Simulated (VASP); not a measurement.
W32F (a cell with a defect): single point with PBE

W32F (a cell with a defect):

```
W F
1.0
     0.00000    6.36841    6.36841
     6.36841    0.00000    6.36841
     6.36841    6.36841    0.00000
W F
32 1
Direct
  0.00056 0.00072 0.99964
  0.12682 0.12447 0.12753
  0.25071 0.25180 0.24845
  0.40285 0.36849 0.34687
  0.99947 0.00671 0.49847
  0.12435 0.12461 0.62524
  0.26028 0.22614 0.77429
  0.37693 0.37807 0.87281
  0.00102 0.50164 0.99899
  0.12727 0.62770 0.12220
  0.25359 0.75493 0.24544
  0.37744 0.87887 0.37209
  0.97493 0.51097 0.48937
  0.11783 0.65355 0.63183
  0.25107 0.75521 0.75002
  0.37845 0.87287 0.87588
  0.50507 0.99942 0.00095
  0.62940 0.12363 0.12019
  0.75590 0.25038 0.24517
  0.87347 0.37764 0.37116
  0.50126 0.00136 0.49876
  0.62742 0.12752 0.62232
  0.74984 0.25121 0.74914
  0.87383 0.37514 0.87574
  0.50426 0.50191 0.99372
  0.62804 0.62829 0.12150
  0.74867 0.75598 0.24436
  0.87678 0.87816 0.37269
  0.50405 0.50435 0.49602
  0.62192 0.62918 0.62272
  0.75058 0.75189 0.74859
  0.87285 0.88016 0.87675
  0.18867 0.43981 0.56059
```

| Quantity | Value |
| --- | --- |
| Program | VASP 6.6.1 |
| Task | single point |
| Functional | PBE |
| Potentials or basis | VASP PAW PBE potentials, release 64 (W_sv, F) |
| Cutoff | 520 eV |
| k mesh | 2 × 2 × 2 |
| Occupations | methfessel-paxton, width 0.1 eV |
| Spin | no spin polarisation |

The pressure is 6.7 GPa and the largest force is 0.102 eV/Å. The band gap on the k mesh is zero (an odd number of electrons rules out a gap without spin polarisation).

Forces in eV/Å, atoms in the order of the input:
```
W    0.002 -0.009 -0.007
W    0.001  0.011 -0.001
W   -0.012  0.001 -0.006
W   -0.086 -0.011  0.031
W    0.013  0.003  0.008
W    0.002 -0.004 -0.003
W   -0.005  0.092 -0.044
W   -0.005  0.014 -0.003
W    0.001 -0.002 -0.015
W    0.008 -0.014  0.003
W    0.000  0.006  0.003
W   -0.011  0.001  0.010
W    0.003 -0.089 -0.033
W    0.089 -0.006  0.030
W    0.011  0.010  0.007
W    0.001  0.014 -0.004
W    0.000 -0.007  0.006
W    0.018 -0.003 -0.012
W   -0.018  0.012  0.006
W   -0.008 -0.009  0.004
W   -0.005 -0.003 -0.013
W    0.009  0.013  0.001
W    0.003  0.007  0.002
W    0.001 -0.001 -0.005
W   -0.021 -0.002  0.011
W    0.010  0.000  0.007
W    0.003  0.008 -0.006
W   -0.008 -0.015  0.007
W    0.001 -0.006  0.010
W    0.011 -0.009  0.004
W    0.010 -0.002 -0.002
W   -0.017 -0.004 -0.010
F   -0.001  0.003  0.011
```

Stress tensor (GPa, compression positive):
```
6.48 0.00 0.00
0.00 6.50 0.02
0.00 0.02 7.16
```

Levels at points of the mesh, in eV from the Fermi level:
| k point | band 224 | band 225 | band 226 | band 227 | band 228 | band 229 |
| --- | --- | --- | --- | --- | --- | --- |
| (0.00, 0.00, 0.00) | -0.53 | -0.49 | -0.10 | -0.10 | 0.00 | 0.57 |
| (0.50, 0.00, 0.00) | -1.01 | -0.91 | -0.15 | 0.01 | 0.21 | 0.28 |
| (0.00, 0.50, 0.00) | -1.01 | -0.91 | -0.15 | 0.01 | 0.21 | 0.28 |
| (0.00, 0.00, 0.50) | -1.01 | -0.91 | -0.15 | 0.01 | 0.21 | 0.28 |
| (0.50, 0.50, 0.50) | -1.01 | -0.91 | -0.15 | 0.01 | 0.21 | 0.28 |
| (0.50, 0.50, 0.00) | -0.76 | -0.71 | -0.53 | -0.37 | -0.16 | -0.07 |
| (0.00, 0.50, 0.50) | -0.66 | -0.51 | -0.43 | -0.40 | -0.34 | -0.02 |
| (0.50, 0.00, 0.50) | -0.66 | -0.51 | -0.43 | -0.40 | -0.34 | -0.02 |

Run time: 4.9 min on 1 × NVIDIA H100 80GB with 1 thread of AMD EPYC 7R13 Processor (Zen 3), on a shared host, peak memory 2 GiB.

Caveat: the k points lie up to 0.43 Å⁻¹ apart, too coarse for converged energies and pressures of a metal; spin-orbit coupling is left out, which moves the levels of the heavy elements.
